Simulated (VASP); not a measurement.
# BeS (F-43m) in VASP: a series of runs

The runs below take BeS through single point, with HSE06, PBE-based screened hybrid with 25 % exact exchange, PBEsol-based screened hybrid with 25 % exact exchange, r2SCAN50.

Everything below comes from runs of VASP 6.6.1. Logs are shortened: lines on timing, memory, paths and dates and some standing lists are left out, and cuts for length are marked.

### Step 1. The cell of the first run

The structure is cubic, space group F-43m (No. 216). The conventional cell has a = 4.850 Å, b = 4.850 Å, c = 4.850 Å, α = 90.00°, β = 90.00°, γ = 90.00°. S (site symmetry -43m) has 4 Be at 2.10 Å within 2.8 Å. Within 2.8 Å of Be (site symmetry -43m) lie 4 S at 2.10 Å.

### Step 2. Single point, HSE06

POSCAR reads:

```
BeS
1.0
    0.0000000000      2.4250000000      2.4250000000
    2.4250000000      0.0000000000      2.4250000000
    2.4250000000      2.4250000000      0.0000000000
S Be
1 1
Direct
    0.7500000000      0.7500000000      0.7500000000
    0.0000000000      0.0000000000      0.0000000000
```

INCAR.step1 reads:

```
SYSTEM = BeS
ALGO     = Normal         ! electronic algorithm
EDIFF    = 1E-5           ! SCF threshold, eV
ENCUT    = 520            ! plane-wave cutoff, eV
GGA      = PE             ! functional
ISIF     = 2              ! what is computed and relaxed
ISMEAR   = -1             ! smearing method
LASPH    = .TRUE.         ! aspherical terms in the spheres
LCHARG   = .FALSE.        ! write CHGCAR
LREAL    = .FALSE.        ! projectors in reciprocal space
LWAVE    = .TRUE.         ! write WAVECAR
NBANDS   = 11             ! bands
NELM     = 60             ! most SCF steps
PREC     = Accurate       ! precision mode
SIGMA    = 0.05           ! smearing width, eV
```

INCAR.step2 reads:

```
SYSTEM = BeS
ALGO     = Normal         ! electronic algorithm
EDIFF    = 1E-6           ! SCF threshold, eV
ENCUT    = 520            ! plane-wave cutoff, eV
GGA      = PE             ! functional
HFSCREEN = 0.2079         ! screening, 1/A
ISIF     = 2              ! what is computed and relaxed
ISMEAR   = -1             ! smearing method
ISTART   = 1            
LASPH    = .TRUE.         ! aspherical terms in the spheres
LCHARG   = .FALSE.        ! write CHGCAR
LHFCALC  = .TRUE.         ! exact exchange
LREAL    = .FALSE.        ! projectors in reciprocal space
LWAVE    = .FALSE.        ! write WAVECAR
NBANDS   = 11             ! bands
NELM     = 60             ! most SCF steps
PREC     = Accurate       ! precision mode
PRECFOCK = Normal       
SIGMA    = 0.05           ! smearing width, eV
```

KPOINTS reads:

```
k-points
0
G
  5 5 5
  0 0 0
```

Potentials or basis: VASP PAW PBE potentials, release 64 (S, Be).

Launch:

```bash
cat potpaw_PBE.64/S/POTCAR potpaw_PBE.64/Be/POTCAR > POTCAR
cp INCAR.step1 INCAR
mpirun -np 1 vasp_std > vasp.out
cp INCAR.step2 INCAR
mpirun -np 1 vasp_std > vasp.out
```

OUTCAR:

```text
SYSTEM = BeS
   EDIFF = 1E-6
   ENCUT = 520
   GGA = PE
   HFSCREEN = 0.2079
   ISIF = 2
   ISMEAR = -1
   ISTART = 1
   LASPH = .TRUE.
   LHFCALC = .TRUE.
   LREAL = .FALSE.
   NELM = 60
   PREC = Accurate
   PRECFOCK = Normal

 ion  position               nearest neighbor table
   1  0.750  0.750  0.750-   2 2.10   2 2.10   2 2.10   2 2.10
   2  0.000  0.000  0.000-   1 2.10   1 2.10   1 2.10   1 2.10

  LATTYP: Found a face centered cubic cell.
 ALAT       =     4.8500000000

  Lattice vectors:

 A1 = (   0.0000000000,   2.4250000000,   2.4250000000)
 A2 = (   2.4250000000,   0.0000000000,   2.4250000000)
 A3 = (   2.4250000000,   2.4250000000,   0.0000000000)

Analysis of symmetry for initial positions (statically):
=====================================================================
 Subroutine PRICEL returns:
 Original cell was already a primitive cell.

 Routine SETGRP: Setting up the symmetry group for a
 face centered cubic supercell.

 Subroutine GETGRP returns: Found 24 space group operations
 (whereof 24 operations were pure point group operations)
 out of a pool of 48 trial point group operations.

The static configuration has the point symmetry T_d .

Analysis of symmetry for dynamics (positions and initial velocities):
=====================================================================
 Subroutine PRICEL returns:
 Original cell was already a primitive cell.

 Routine SETGRP: Setting up the symmetry group for a
 face centered cubic supercell.

 Subroutine GETGRP returns: Found 24 space group operations
 (whereof 24 operations were pure point group operations)
 out of a pool of 48 trial point group operations.

The dynamic configuration has the point symmetry T_d .

 Subroutine INISYM returns: Found 24 space group operations
 (whereof 24 operations are pure point group operations),
 and found     1 'primitive' translations

----------------------------------------------------------------------------------------

                                     Primitive cell

  volume of cell :      28.5210

  direct lattice vectors                    reciprocal lattice vectors
     0.000000000  2.425000000  2.425000000    -0.206185567  0.206185567  0.206185567
     2.425000000  0.000000000  2.425000000     0.206185567 -0.206185567  0.206185567
     2.425000000  2.425000000  0.000000000     0.206185567  0.206185567 -0.206185567

  length of vectors
     3.429467889  3.429467889  3.429467889     0.357123878  0.357123878  0.357123878

  position of ions in fractional coordinates (direct lattice)
     0.750000000  0.750000000  0.750000000
     0.000000000  0.000000000  0.000000000

  ion indices of the primitive-cell ions
   primitive index   ion index
                 1           1
                 2           2

----------------------------------------------------------------------------------------

 KPOINTS: k-points

Automatic generation of k-mesh.
 Grid dimensions read from file:
 generate k-points for:    5    5    5

 Generating k-lattice:

  Cartesian coordinates                     Fractional coordinates (reciprocal lattice)
    -0.041237113  0.041237113  0.041237113     0.200000000  0.000000000  0.000000000
     0.041237113 -0.041237113  0.041237113     0.000000000  0.200000000  0.000000000
     0.041237113  0.041237113 -0.041237113     0.000000000  0.000000000  0.200000000

  Length of vectors
     0.071424776  0.071424776  0.071424776

  Shift w.r.t. Gamma in fractional coordinates (k-lattice)
     0.000000000  0.000000000  0.000000000

 Subroutine IBZKPT returns following result:
 ===========================================

 Found     10 irreducible k-points:

 Following reciprocal coordinates:
            Coordinates               Weight
  0.000000  0.000000  0.000000      1.000000
  0.200000  0.000000  0.000000      8.000000
  0.400000  0.000000  0.000000      8.000000
  0.200000  0.200000  0.000000      6.000000
  0.400000  0.200000  0.000000     24.000000
 -0.400000  0.200000  0.000000     24.000000
 -0.200000  0.200000  0.000000     12.000000
  0.400000  0.400000  0.000000      6.000000
 -0.400000  0.400000  0.000000     12.000000
 -0.400000  0.400000  0.200000     24.000000
   k-points           NKPTS =     10   k-points in BZ     NKDIM =    125   number of bands    NBANDS=     11
   number of dos      NEDOS =    301   number of ions     NIONS =      2
   total plane-waves  NPLWV =  21952
   dimension x,y,z NGX =    28 NGY =   28 NGZ =   28
   dimension x,y,z NGXF=    56 NGYF=   56 NGZF=   56
   ions per type =               1   1
   NGX,Y,Z   is equivalent  to a cutoff of  13.57, 13.57, 13.57 a.u.
   NGXF,Y,Z  is equivalent  to a cutoff of  27.15, 27.15, 27.15 a.u.
 SYSTEM =  BeS
   PREC   = accura    normal or accurate (medium, high low for compatibility)
   ISTART =      1    job   : 0-new  1-cont  2-samecut
   ICHARG =      0    charge: 1-file 2-atom 10-const
   ISPIN  =      1    spin polarized calculation?
   LNONCOLLINEAR =      F non collinear calculations
   LSORBIT =      F    spin-orbit coupling
   LASPH  =      T    aspherical Exc in radial PAW
   ENCUT  =  520.0 eV  38.22 Ry    6.18 a.u.   6.38  6.38  6.38*2*pi/ulx,y,z
   NELM   =     60;   NELMIN=  2; NELMDL=  0     # of ELM steps
   EDIFF  = 0.1E-05   stopping-criterion for ELM
   LREAL  =      F    real-space projection
   EDIFFG = 0.1E-04   stopping-criterion for IOM
   NSW    =      0    number of steps for IOM
   IBRION =     -1    ionic relax: 0-MD 1-quasi-New 2-CG
   NFREE  =      0    steps in history (QN), initial steepest desc. (CG)
   ISIF   =      2    stress and relaxation
   ISYM   =      3    0-nonsym 1-usesym 2-fastsym
   POTIM  = 0.5000    time-step for ionic-motion
   TEBEG  =    0.0;   TEEND  =   0.0 temperature during run
   PSTRESS=    0.0 pullay stress
   NELECT =       8.0000    total number of electrons
   NUPDOWN=      -1.0000    fix difference up-down
   EMIN   =  10.00;   EMAX   =-10.00  energy-range for DOS
   EFERMI =   0.00;   METHOD = LEGACY
   ISMEAR =    -1;   SIGMA  =   0.05  broadening in eV -4-tet -1-fermi 0-gaus
   EFERMI_NEDOS =   21; number of points for ismear=-14 and -15
   IALGO  =     38    algorithm
   IMIX   =      1    mixing-type and parameters
     AMIX     =   0.40;   BMIX     =  1.00
     AMIX_MAG =   1.60;   BMIX_MAG =  1.00
  volume/ion in A,a.u.               =      14.26        96.23
  Fermi-wavevector in a.u.,A,eV,Ry     =   1.071642  2.025110 15.625158  1.148417
  Thomas-Fermi vector in A             =   2.207388
   LORBIT       =      0    0 simple, 1 ext, 2 COOP (PROOUT), +10 PAW based schemes
   GGA     = PE    functional components
   LHFCALC =     T    Hartree Fock is set to
   PRECFOCK=normal    Normal, Fast or Accurate (Low or Medium for compatibility)
   ENCUT4O =  -1.0   cutoff for four orbital integrals eV
   NKREDX  =     1    reduce k-point grid by
   NKREDY  =     1    reduce k-point grid by
   NKREDZ  =     1    reduce k-point grid by
   AEXX    =    0.2500 exact exchange contribution
   HFSCREEN=    0.2079 screening length (either q_TF or 0.3 A-1)
   HFSCREENC=   0.2079 screening length for correlation (either q_TF or 0.3 A-1)
   ENCUTFOCK=  -1.0 apply spherical cutoff to Coloumb kernel
   IVDW    =     0    specifies the selected vdW correction
   LEPSILON=     F    determine dielectric tensor
   LRPA    =     F    only Hartree local field effects (RPA)
 non-spin polarized calculation
  energy-cutoff  :      520.00
  volume of cell :       28.52
 maximum number of plane-waves:       785
 NGX is ok and might be reduce to    28

 number of electron       7.9999999 magnetization

 Free energy of the ion-electron system (eV)
  ---------------------------------------------------
  ext. energy  EPLUGINS =         0.00000000
  ---------------------------------------------------
  free energy    TOTEN  =       -11.38059837 eV

  energy without entropy =      -11.38059837  energy(sigma->0) =      -11.38059837

 E-fermi :   4.5517     XC(G=0):  -8.0865

 val. band max:        3.5222789962   @ k =   0.0000   0.0000   0.0000
 cond. band min:       7.8910773611   @ k =   0.4000   0.4000   0.0000
 fundamental gap:      4.3687983649
 Fermi energy:         4.5516823591

 k-point     1 :       0.0000    0.0000    0.0000
  band No.  band energies     occupation
      1     -11.5614      2.00000
      2       3.5223      2.00000
      3       3.5223      2.00000
      4       3.5223      2.00000
      5      10.3880      0.00000
      6      10.3880      0.00000
      7      10.3880      0.00000
      8      10.5907      0.00000
      9      17.7945      0.00000
     10      17.7945      0.00000
     11      19.7971      0.00000

 k-point     2 :       0.2000    0.0000    0.0000
  band No.  band energies     occupation
      1     -11.0758      2.00000
      2       0.8618      2.00000
      3       3.0576      2.00000
      4       3.0576      2.00000
      5      10.2553      0.00000
      6      11.1570      0.00000
      7      11.1570      0.00000
      8      13.3062      0.00000
      9      16.7008      0.00000
     10      16.7008      0.00000
     11      19.3153      0.00000

 k-point     3 :       0.4000    0.0000    0.0000
  band No.  band energies     occupation
      1     -10.0216      2.00000
      2      -2.3062      2.00000
      3       2.4825      2.00000
      4       2.4825      2.00000
      5      10.1519      0.00000
      6      11.3594      0.00000
      7      11.3594      0.00000
      8      15.8479      0.00000
      9      18.7091      0.00000
     10      18.7091      0.00000
     11      19.6087      0.00000
[... 71 lines left out ...]
 k-point     9 :      -0.4000    0.4000    0.0000
  band No.  band energies     occupation
      1      -9.1665      2.00000
      2      -1.6749      2.00000
      3      -0.5653      2.00000
      4       0.9666      2.00000
      5       8.5990      0.00000
      6      11.2817      0.00000
      7      16.2865      0.00000
      8      16.9115      0.00000
      9      17.8425      0.00000
     10      19.1751      0.00000
     11      22.6495      0.00000

 k-point    10 :      -0.4000    0.4000    0.2000
  band No.  band energies     occupation
      1      -9.3283      2.00000
      2      -1.4918      2.00000
      3      -0.3208      2.00000
      4       0.7210      2.00000
      5      10.6651      0.00000
      6      11.9293      0.00000
      7      13.0055      0.00000
      8      16.2817      0.00000
      9      17.1894      0.00000
     10      19.8825      0.00000
     11      22.6280      0.00000

------------------------ aborting loop because EDIFF is reached ----------------------------------------

  FORCE on cell =-STRESS in cart. coord.  units (eV):
  Direction    XX          YY          ZZ          XY          YZ          ZX
  --------------------------------------------------------------------------------------
  -------------------------------------------------------------------------------------
  Total        0.0285617      0.0285617      0.0285617      0.0000000      0.0000000      0.0000000
  in kB        1.6044619      1.6044619      1.6044619      0.0000000      0.0000000      0.0000000
  external PRESSURE =       1.6044619 kB  Pullay stress =       0.0000000 kB

 VOLUME and BASIS-vectors are now :
 -----------------------------------------------------------------------------
  energy-cutoff  :      520.00
  volume of cell :       28.52
      direct lattice vectors                 reciprocal lattice vectors
     0.000000000  2.425000000  2.425000000    -0.206185567  0.206185567  0.206185567
     2.425000000  0.000000000  2.425000000     0.206185567 -0.206185567  0.206185567
     2.425000000  2.425000000  0.000000000     0.206185567  0.206185567 -0.206185567

 POSITION                                       TOTAL-FORCE (eV/Angst)
 -----------------------------------------------------------------------------------
      3.63750      3.63750      3.63750        -0.000000     -0.000000     -0.000000
      0.00000      0.00000      0.00000         0.000000      0.000000      0.000000
 -----------------------------------------------------------------------------------
    total drift:                                0.000000      0.000000      0.000000

  FREE ENERGIE OF THE ION-ELECTRON SYSTEM (eV)
  ---------------------------------------------------
  free  energy   TOTEN  =       -11.3805983732 eV

  energy  without entropy=      -11.3805983732  energy(sigma->0) =      -11.38059837
```

Run time: 2 min. Hardware: 1 thread of AMD EPYC 7R13 (Zen 3), shared host; peak memory 0.22 GiB.

Results:

- Free energy: -11.3806 eV
- Pressure: 0.2 GPa
- Band gap on the k mesh: 4.37 eV (least direct gap 6.87 eV)

Caveat: the k points lie up to 0.45 Å⁻¹ apart; the PAW data sets were made with another functional, which shifts forces and pressure a little; an odd mesh through Γ misses points on the zone boundary, where band edges can lie.

### Step 3. Single point, PBE-based screened hybrid with 25 % exact exchange

POSCAR is that of step 2.

INCAR.step1 reads:

```
SYSTEM = BeS
PREC = Accurate
ENCUT = 520
EDIFF = 1E-5
ISMEAR = -1
SIGMA = 0.05
LREAL = .False.
LASPH = .True.
NELM = 60
ALGO = Normal
ISIF = 2
LWAVE = .True.
LCHARG = .False.
NBANDS = 11
GGA = PE
```

INCAR.step2 reads:

```
SYSTEM = BeS
PREC = Accurate
ENCUT = 520
EDIFF = 1E-6
ISMEAR = -1
SIGMA = 0.05
LREAL = .False.
LASPH = .True.
NELM = 60
ALGO = Normal
ISIF = 2
LWAVE = .False.
LCHARG = .False.
GGA = PE
LHFCALC = .True.
AEXX = 0.25
HFSCREEN = 0.3
PRECFOCK = Normal
NBANDS = 11
ISTART = 1
```

KPOINTS reads:

```
regular mesh
0
Gamma
  5 5 5
  0 0 0
```

Potentials or basis: VASP PAW PBE potentials, release 64 (S, Be).

Launch:

```bash
cat potpaw_PBE.64/S/POTCAR potpaw_PBE.64/Be/POTCAR > POTCAR
cp INCAR.step1 INCAR
mpirun -np 1 vasp_std > vasp.out
cp INCAR.step2 INCAR
mpirun -np 1 vasp_std > vasp.out
```

Run time: 1.9 min. Hardware: 1 thread of AMD EPYC 7R13 (Zen 3), shared host; peak memory 0.22 GiB.

Results (log left out):

```
Free energy            : -11.1530 eV
Pressure               : 0.3 GPa
Band gap on the k mesh : 4.16 eV (least direct gap 6.64 eV)
```

Levels at points of the mesh, in eV from the valence-band top:
```tsv
k point	band 1	band 2	band 3	band 4	band 5	band 6	band 7	band 8
(0.00, 0.00, 0.00)	-15.00	0.00	0.00	0.00	6.64	6.64	6.64	6.85
```

Caveat: the k points lie up to 0.45 Å⁻¹ apart; the PAW data sets were made with another functional, which shifts forces and pressure a little; an odd mesh through Γ misses points on the zone boundary, where band edges can lie.

(Part 1 of 3 ends here.)
